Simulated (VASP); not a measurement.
# SnS2 in VASP: single point with PBE

Aim: the single point of SnS2 with PBE.

Everything below comes from runs of VASP 6.6.1. Logs are shortened: lines on timing, memory, paths and dates and some standing lists are left out, and cuts for length are marked.

## 1. The cell of the first run

The cell holds a slab with vacuum, 3 atoms: a = 3.725 Å, b = 3.725 Å, c = 24.180 Å, α = 90.00°, β = 90.00°, γ = 120.00°.

## 2. Single point, PBE

The input, INCAR:

```
PREC = Accurate
ENCUT = 400
EDIFF = 1E-6
ISMEAR = 0
SIGMA = 0.04
LREAL = F
LASPH = T
NELM = 120
ALGO = Normal
ISIF = 2
LWAVE = F
LCHARG = F
LDIPOL = T
IDIPOL = 3
DIPOL = 0.5 0.5 0.365
GGA = PE
NBANDS = 20
GGA_COMPAT = F
NELMDL = -8
```

The input, KPOINTS:

```
regular mesh
0
Gamma
  12 12 1
```

The input, POSCAR:

```
SnS2
1.0
    3.7248276278      0.0000000000      0.0000000000
   -1.8624138139      3.2257953504      0.0000000000
    0.0000000000      0.0000000000     24.1800000000
S Sn
2 1
Direct
    0.3333333333      0.6666666667      0.3043330264
    0.6666666667      0.3333333333      0.4259825306
    0.0000000000      0.0000000000      0.3651321242
```

Potentials or basis: VASP PAW PBE potentials, release 64 (S, Sn_d).

The run is started by

```bash
> cat potpaw_PBE.64/S/POTCAR potpaw_PBE.64/Sn_d/POTCAR > POTCAR
> mpirun -np 1 vasp_std > vasp.out
```

OUTCAR:

```text
PREC = Accurate
   ENCUT = 400
   EDIFF = 1E-6
   ISMEAR = 0
   LREAL = F
   LASPH = T
   NELM = 120
   ISIF = 2
   GGA = PE
   NELMDL = -8

 ion  position               nearest neighbor table
   1  0.333  0.667  0.304-   3 2.61   3 2.61   3 2.61
   2  0.667  0.333  0.426-   3 2.61   3 2.61   3 2.61
   3  0.000  0.000  0.365-   1 2.61   1 2.61   1 2.61   2 2.61   2 2.61   2 2.61

  LATTYP: Found a hexagonal cell.
 ALAT       =     3.7248276278
 C/A-ratio  =     6.4915755617

  Lattice vectors:

 A1 = (   3.7248276278,   0.0000000000,   0.0000000000)
 A2 = (  -1.8624138139,   3.2257953504,   0.0000000000)
 A3 = (   0.0000000000,   0.0000000000,  24.1800000000)

Analysis of symmetry for initial positions (statically):
=====================================================================
 Subroutine PRICEL returns:
 Original cell was already a primitive cell.

 Routine SETGRP: Setting up the symmetry group for a
 hexagonal supercell.

 Subroutine GETGRP returns: Found  6 space group operations
 (whereof  6 operations were pure point group operations)
 out of a pool of 24 trial point group operations.

The static configuration has the point symmetry C_3v.

Analysis of symmetry for dynamics (positions and initial velocities):
=====================================================================
 Subroutine PRICEL returns:
 Original cell was already a primitive cell.

 Routine SETGRP: Setting up the symmetry group for a
 hexagonal supercell.

 Subroutine GETGRP returns: Found  6 space group operations
 (whereof  6 operations were pure point group operations)
 out of a pool of 24 trial point group operations.

The dynamic configuration has the point symmetry C_3v.

 Subroutine INISYM returns: Found  6 space group operations
 (whereof  6 operations are pure point group operations),
 and found     1 'primitive' translations

----------------------------------------------------------------------------------------

                                     Primitive cell

  volume of cell :     290.5356

  direct lattice vectors                    reciprocal lattice vectors
     3.724827628  0.000000000  0.000000000     0.268468799  0.155000533  0.000000000
    -1.862413814  3.225795350  0.000000000     0.000000000  0.310001067  0.000000000
     0.000000000  0.000000000 24.180000000     0.000000000  0.000000000  0.041356493

  length of vectors
[... 81 lines left out ...]
   NSW    =      0    number of steps for IOM
   IBRION =     -1    ionic relax: 0-MD 1-quasi-New 2-CG
   NFREE  =      0    steps in history (QN), initial steepest desc. (CG)
   ISIF   =      2    stress and relaxation
   ISYM   =      2    0-nonsym 1-usesym 2-fastsym
   POTIM  = 0.5000    time-step for ionic-motion
   TEBEG  =    0.0;   TEEND  =   0.0 temperature during run
   PSTRESS=    0.0 pullay stress
   NELECT =      26.0000    total number of electrons
   NUPDOWN=      -1.0000    fix difference up-down
   EMIN   =  10.00;   EMAX   =-10.00  energy-range for DOS
   EFERMI =   0.00;   METHOD = LEGACY
   ISMEAR =     0;   SIGMA  =   0.04  broadening in eV -4-tet -1-fermi 0-gaus
   EFERMI_NEDOS =   21; number of points for ismear=-14 and -15
   IALGO  =     38    algorithm
   IMIX   =      4    mixing-type and parameters
     AMIX     =   0.40;   BMIX     =  1.00
     AMIX_MAG =   1.60;   BMIX_MAG =  1.00
  volume/ion in A,a.u.               =      96.85       653.54
  Fermi-wavevector in a.u.,A,eV,Ry     =   0.732261  1.383774  7.295537  0.536207
  Thomas-Fermi vector in A             =   1.824681
   LORBIT       =      0    0 simple, 1 ext, 2 COOP (PROOUT), +10 PAW based schemes
   GGA     = PE    functional components
   LHFCALC =     F    Hartree Fock is set to
   AEXX    =    0.0000 exact exchange contribution
   IVDW    =     0    specifies the selected vdW correction
   LEPSILON=     F    determine dielectric tensor
   LRPA    =     F    only Hartree local field effects (RPA)
 non-spin polarized calculation
 Gauss-broadening in eV      SIGMA  =   0.04
  energy-cutoff  :      400.00
  volume of cell :      290.54
 maximum number of plane-waves:      5352
   NGX = 13   NGY = 13   NGZ = 79

 dipolmoment           0.000000      0.000000     -0.000002 electrons x Angstroem

 number of electron      26.0000012 magnetization

 dipolmoment           0.000000      0.000000      0.000226 electrons x Angstroem

 Free energy of the ion-electron system (eV)
  ---------------------------------------------------
  ext. energy  EPLUGINS =         0.00000000
  ---------------------------------------------------
  free energy    TOTEN  =       -13.21073896 eV

  energy without entropy =      -13.21073896  energy(sigma->0) =      -13.21073896

 E-fermi :  -3.9840     XC(G=0):  -2.7132

 val. band max:       -4.2065723789   @ k =   0.1667  -0.0000   0.0000
 cond. band min:      -2.6243098762   @ k =   0.5000   0.0000   0.0000
 fundamental gap:      1.5822625026
 Fermi energy:        -3.9839554387

 k-point     1 :       0.0000    0.0000    0.0000
  band No.  band energies     occupation
      1     -24.9120      2.00000
      2     -24.9120      2.00000
      3     -24.8822      2.00000
      4     -24.8584      2.00000
      5     -24.8584      2.00000
      6     -17.3560      2.00000
[... 426 lines left out ...]
     19       4.9600      0.00000
     20       4.9642      0.00000

------------------------ aborting loop because EDIFF is reached ----------------------------------------

 vacuum level on the upper side and lower side of the slab       (xc-potential included)        -0.008        -0.010

  FORCE on cell =-STRESS in cart. coord.  units (eV):
  Direction    XX          YY          ZZ          XY          YZ          ZX
  --------------------------------------------------------------------------------------
  -------------------------------------------------------------------------------------
  Total       -0.4579294     -0.4579294     -0.0485306     -0.0000000      0.0000000      0.0000000
  in kB       -2.5252815     -2.5252815     -0.2676249     -0.0000000      0.0000000      0.0000000
  external PRESSURE =      -1.7727293 kB  Pullay stress =       0.0000000 kB

 VOLUME and BASIS-vectors are now :
 -----------------------------------------------------------------------------
  energy-cutoff  :      400.00
  volume of cell :      290.54
      direct lattice vectors                 reciprocal lattice vectors
     3.724827628  0.000000000  0.000000000     0.268468799  0.155000533  0.000000000
    -1.862413814  3.225795350  0.000000000     0.000000000  0.310001067  0.000000000
     0.000000000  0.000000000 24.180000000     0.000000000  0.000000000  0.041356493

 POSITION                                       TOTAL-FORCE (eV/Angst)
 -----------------------------------------------------------------------------------
     -0.00000      2.15053      7.35877        -0.000000      0.000000      0.002435
      1.86241      1.07527     10.30026         0.000000      0.000000     -0.013457
      0.00000      0.00000      8.82889         0.000000     -0.000000      0.011022
 -----------------------------------------------------------------------------------
    total drift:                               -0.000000     -0.000000      0.000088

  FREE ENERGIE OF THE ION-ELECTRON SYSTEM (eV)
  ---------------------------------------------------
  free  energy   TOTEN  =       -13.2107389616 eV

  energy  without entropy=      -13.2107389616  energy(sigma->0) =      -13.21073896

 vacuum level on the upper side and lower side of the slab         2.582         2.580
```

OSZICAR:

```text
N       E                     dE             d eps       ncg     rms          rms(c)
DAV:   1     0.171194113908E+03    0.17119E+03   -0.98331E+03   896   0.848E+02
DAV:   2     0.777436246372E+01   -0.16342E+03   -0.15910E+03   968   0.213E+02
DAV:   3    -0.130854077008E+02   -0.20860E+02   -0.20772E+02   980   0.885E+01
[... 16 lines left out ...]
DAV:  20    -0.132107316133E+02   -0.56141E-05   -0.40080E-07   888   0.420E-03    0.309E-03
DAV:  21    -0.132107348842E+02   -0.32709E-05   -0.56612E-08   824   0.126E-03    0.112E-03
DAV:  22    -0.132107371226E+02   -0.22384E-05   -0.19686E-08   824   0.666E-04    0.575E-04
DAV:  23    -0.132107384337E+02   -0.13111E-05   -0.10916E-08   804   0.473E-04    0.488E-04
DAV:  24    -0.132107389616E+02   -0.52792E-06   -0.48505E-09   756   0.268E-04
   1 F= -.13210739E+02 E0= -.13210739E+02  d E =-.332264E-16
```

stdout:

```text
POSCAR found type information on POSCAR S Sn
 POSCAR found :  2 types and       3 ions
 scaLAPACK will be used
 LDA part: xc-table for (Slater+PW92), standard interpolation
 POSCAR, INCAR and KPOINTS ok, starting setup
 FFT: planning ... GRIDC
 FFT: planning ... GRID_SOFT
 FFT: planning ... GRID
 WAVECAR not read
 entering main loop
```

Wall time 87 s (1 thread of Intel Xeon 8481C, shared host); peak memory 0.31 GiB.

What came out:

* Free energy: -13.2107 eV
* Largest force: 0.013 eV/Å
* Band gap on the k mesh: 1.58 eV (least direct gap 1.80 eV)

Forces on the atoms (eV/Å):
```
S    0.000  0.000  0.002
S    0.000  0.000 -0.013
Sn   0.000  0.000  0.011
```

Caveat: spin-orbit coupling is left out, which moves the levels of the heavy elements.
